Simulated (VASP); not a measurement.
Runs of VASP 6.6.1 on Ag. The structure is that of space group C2/m (No. 12), or close to it. The cells are those of the table. 

| cell | gap on the mesh (eV) | pressure (GPa) | largest force (eV/Å) |
| --- | --- | --- | --- |
| a = 2.868, b = 2.868, c = 9.374 Å, angles 91.9, 88.1, 109.5°, 4 atoms | none | -7.4 | 0.01 |
| a = 2.868, b = 2.868, c = 9.495 Å, angles 97.7, 82.3, 109.5°, 4 atoms | none | (a) | 1.70 |
| a = 2.868, b = 2.868, c = 9.398 Å, angles 93.9, 86.1, 109.5°, 4 atoms | none | -7.2 | 0.16 |
| a = 2.868, b = 2.868, c = 9.439 Å, angles 95.8, 84.2, 109.5°, 4 atoms | none | -6.2 | 0.71 |

Alike in all rows: task single point; level PBEsol; potentials or basis VASP PAW PBE potentials, release 64 (Ag); no spin polarisation; k mesh 17 × 17 × 5; cutoff (eV) 520; smearing gaussian 0.15 eV.

Problem. Fill in the values left out.

Solution. (a) -4.5.

Caveats: the PAW data sets were made with another functional, which shifts forces and pressure a little; the cell stands under tension (at least some runs); the stress differs along the axes, from -8 to 1 GPa (at least some runs).

A k mesh can miss the band edges, and the runs leave out spin-orbit coupling on Ag.

A gap of «none» marks levels without a gap at the run's occupations.

Run times: 4 timed runs behind this (PBEsol single point; inputs of 4 atoms) took 3.7 to 3.9 min of wall time each, on one MPI rank of Intel Xeon 6975P-C (Granite Rapids). Launch command: `mpirun -np 1 vasp_std > vasp.out`. The hosts were shared with other jobs.
